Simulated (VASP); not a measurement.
Input of a VASP 6.6.1 run:

The input INCAR:

```
  ALGO = Normal
  EDIFF = 1E-6
  ENCUT = 520
  GGA = PE
  ISIF = 2
  ISMEAR = 0
  LASPH = T
  LCHARG = T
  LELF = T
  LREAL = F
  LVHAR = T
  LWAVE = F
  NBANDS = 52
  NELM = 100
  PREC = Accurate
  SIGMA = 0.025
```

The input KPOINTS:

```
k-points
0
Gamma
  5 5 5
```

The input POSCAR:

```
Yb3InC
1.0
    5.0632500000      0.0000000000      0.0000000000
    0.0000000000      5.0632500000      0.0000000000
    0.0000000000      0.0000000000      5.0632500000
Yb In C
3 1 1
Direct
    0.5000000000      0.0000000000      0.5000000000
    0.0000000000      0.5000000000      0.5000000000
    0.5000000000      0.5000000000      0.0000000000
    0.0000000000      0.0000000000      0.0000000000
    0.5000000000      0.5000000000      0.5000000000
```

Potentials or basis: VASP PAW PBE potentials, release 64 (Yb, In_d, C).

The run is started by

```console
$ cat potpaw_PBE.64/Yb/POTCAR potpaw_PBE.64/In_d/POTCAR potpaw_PBE.64/C/POTCAR > POTCAR
$ mpirun -np 1 vasp_std > vasp.out
```

Question: Estimate the pressure.

Answer: -4.5 GPa.

Caveat: spin-orbit coupling is left out, which moves the levels of the heavy elements; without U or exact exchange the f levels are misplaced, which can close gaps and shift moments and volumes. Spin polarisation is off, so any magnetic state and its effect on volume and gap are missing.

Run time: the PBE single point behind this (5 atoms in its input) took 3.3 min (wall time) on one MPI rank of Intel Xeon Platinum 8559C (Emerald Rapids). The host was shared with other jobs, which can slow a run.
